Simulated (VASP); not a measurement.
Set up this calculation in VASP 6.6.1, as the native input.

| Quantity | Value |
| --- | --- |
| Task | single point |
| Functional | LDA |
| Potentials or basis | VASP PAW LDA potentials, release 64 (Sr_sv) |
| Cutoff | 500 eV |
| k mesh | 10 × 10 × 10 |
| Occupations | fermi-dirac, width 0.1 eV |
| Spin | no spin polarisation |
| Dipole correction | no |
| Further INCAR settings | ALGO = Normal; EDIFF = 1e-06; NBANDS = 11 |

The structure of Sr lies in POSCAR:

```
Sr
1.0
    3.6686451922      0.0000000000      0.0000000000
    0.0000000000      3.6686451922      0.0000000000
    0.0000000000      0.0000000000      3.6686451922
Sr
1
Direct
    0.0000000000      0.0000000000      0.0000000000
```

This isn't the form of Sr at room conditions, which is fcc.

One way to write it, as run:

INCAR

```
PREC = Accurate
ENCUT = 500
EDIFF = 1E-6
ISMEAR = -1
SIGMA = 0.1
LREAL = False
LASPH = True
NELM = 120
ALGO = Normal
ISIF = 2
LWAVE = False
LCHARG = False
GGA = CA
NBANDS = 11
GGA_COMPAT = False
```

KPOINTS

```
Automatic mesh
0
Gamma
  10 10 10
```

Potentials or basis: VASP PAW LDA potentials, release 64 (Sr_sv).

Run with:

```sh
$ cat potpaw_LDA.64/Sr_sv/POTCAR > POTCAR
$ mpirun -np 1 vasp_std > vasp.out
```

It gave:

- Pressure: -0.1 GPa
- Band gap on the k mesh: zero (bands 5 and 6 overlap by 0.59 eV)

It took 13 s on 1 thread of Intel Xeon 8481C (shared host), peak memory 0.16 GiB.
